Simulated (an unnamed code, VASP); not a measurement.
## In4Ru: VASP beside the unnamed code

```xyz
5
Lattice="4.5758 0.0000 0.0000 0.0000 4.5758 0.0000 0.0000 0.0000 6.0357" Properties=species:S:1:pos:R:3 pbc="T T T"
In    0.0000    2.2879    4.4900
In    2.2879    0.0000    4.4900
In    0.0000    2.2879    1.5458
In    2.2879    0.0000    1.5458
Ru    0.0000    0.0000    0.0000
```

Alike in both runs: task relaxation of cell and atoms; functional PBE; k mesh 8 × 8 × 6; occupations gaussian, width 0.1 eV; no spin polarisation.

|  | VASP | unnamed code |
| --- | --- | --- |
| version | VASP 6.6.1 | unnamed code |
| potentials or method | VASP PAW PBE potentials, release 64 (In_d, Ru_pv) | scalar-relativistic, plane waves, PAW |
| plane-wave cutoff (eV) | 600 | 420 |
| valence electrons in the cell | 66 | 68 |

The unnamed code gave:

```
gap on the k mesh at the Fermi level, each at its own relaxed structure (eV)  : none
relaxed volume (Å³/atom)                                                      : 25.20
relaxed length of the cell vector where the two differ most in proportion (Å) : 4.556
```

Problem. Which values does VASP return?

Solution. gap on the k mesh at the Fermi level, each at its own relaxed structure (eV): none; relaxed volume (Å³/atom): 25.23; relaxed length of the cell vector where the two differ most in proportion (Å): 4.559.

A gap of «none» marks a metal or a gap that the smearing closes. VASP's potentials hold 66 valence electrons a cell and the unnamed code's 68, so a difference there can come from the potentials and not from the codes.

How long it took:

|  | VASP | unnamed code |
| --- | --- | --- |
| wall time | not given | 54 s |
| run on | 1 core | 1 thread |
| processor | Intel Xeon 8259CL | Intel Xeon Platinum 8488C (Sapphire Rapids) |
| launch command | `mpirun -np 1 vasp_std > vasp.out` | `dft run input.yaml --threads 1 --pin off --max-ram 2560MiB --backend cpu --events-out ev --progress --plain --runs-dir out` |

Each run was timed once on a shared host, so it is rough. The unnamed code's time covers its whole relaxation, of 4 steps. The unnamed code was a development build. These times show the scale of the cost.
